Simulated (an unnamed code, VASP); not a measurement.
**Cu2O: VASP beside the unnamed code**

The input INCAR:

```
SYSTEM = Cu2O
PREC = Accurate
ENCUT = 600
EDIFF = 1E-6
ISMEAR = 0
SIGMA = 0.02
LREAL = .FALSE.
LASPH = .TRUE.
NELM = 120
ALGO = Normal
ISIF = 2
LWAVE = .FALSE.
LCHARG = .TRUE.
GGA = PE
LELF = .TRUE.
LVHAR = .TRUE.
NBANDS = 37
GGA_COMPAT = .FALSE.
```

The input KPOINTS:

```
Automatic mesh
0
G
  8 8 8
  0 0 0
```

Contents of POSCAR:

```
Cu2O
1.0
    4.4369887703      0.0000000000      0.0000000000
    0.0000000000      4.4369887703      0.0000000000
    0.0000000000      0.0000000000      4.4369887703
Cu O
4 2
Direct
    0.2500000000      0.2500000000      0.2500000000
    0.2500000000      0.7500000000      0.7500000000
    0.7500000000      0.7500000000      0.2500000000
    0.7500000000      0.2500000000      0.7500000000
    0.0000000000      0.0000000000      0.0000000000
    0.5000000000      0.5000000000      0.5000000000
```

Input for the unnamed code:

```yaml
crystal:
  lattice:
    - [4.4369887703, 0.0, 0.0]
    - [0.0, 4.4369887703, 0.0]
    - [0.0, 0.0, 4.4369887703]
  atoms:
    - { symbol: Cu, position: [0.25, 0.25, 0.25] }
    - { symbol: Cu, position: [0.25, 0.75, 0.75] }
    - { symbol: Cu, position: [0.75, 0.75, 0.25] }
    - { symbol: Cu, position: [0.75, 0.25, 0.75] }
    - { symbol: O, position: [0.0, 0.0, 0.0] }
    - { symbol: O, position: [0.5, 0.5, 0.5] }
basis:
  ecutwfc: 420
kpoints:
  mp_grid: { grid: [8, 8, 8] }
hamiltonian:
  xc: pbe
scf:
  occupations: { method: gaussian, width: 0.02 }
output:
  forces: true
  stress: true
  eigenvalues: true
```

Alike in both runs: task single point; functional PBE; k mesh 8 × 8 × 8; occupations gaussian, width 0.02 eV; no spin polarisation.

|  | VASP | unnamed code |
| --- | --- | --- |
| version | VASP 6.6.1 | unnamed code |
| potentials or method | VASP PAW PBE potentials, release 64 (Cu, O) | scalar-relativistic, plane waves, PAW |
| plane-wave cutoff (eV) | 600 | 420 |
| valence electrons in the cell | 56 | 88 |

|  | VASP | unnamed code | unnamed code less VASP |
| --- | --- | --- | --- |
| gap on the k mesh at the Fermi level (eV) | 0.30 | 0.30 | -0.004 |
| least direct gap on the mesh (eV) | 0.30 | 0.30 | -0.004 |
| pressure (GPa) | -8.1 | -8.5 | -0.44 |

VASP's potentials hold 56 valence electrons a cell and the unnamed code's 88, so a difference there can come from the potentials and not from the codes.

Cost of the runs:

|  | VASP | unnamed code |
| --- | --- | --- |
| wall time | not given | 9.5 s |
| run on | 1 core | 1 thread |
| processor | Intel Xeon 8259CL | Arm Neoverse V1 |
| launch command | `mpirun -np 1 vasp_std > vasp.out` | `dft run input.yaml --threads 1 --pin off --max-ram 2560MiB --backend cpu --events-out ev --progress --plain --runs-dir out` |

Each run was timed once on a host shared with other jobs, which can slow it. A run may also have computed things that aren't shown. The unnamed code was a development build.
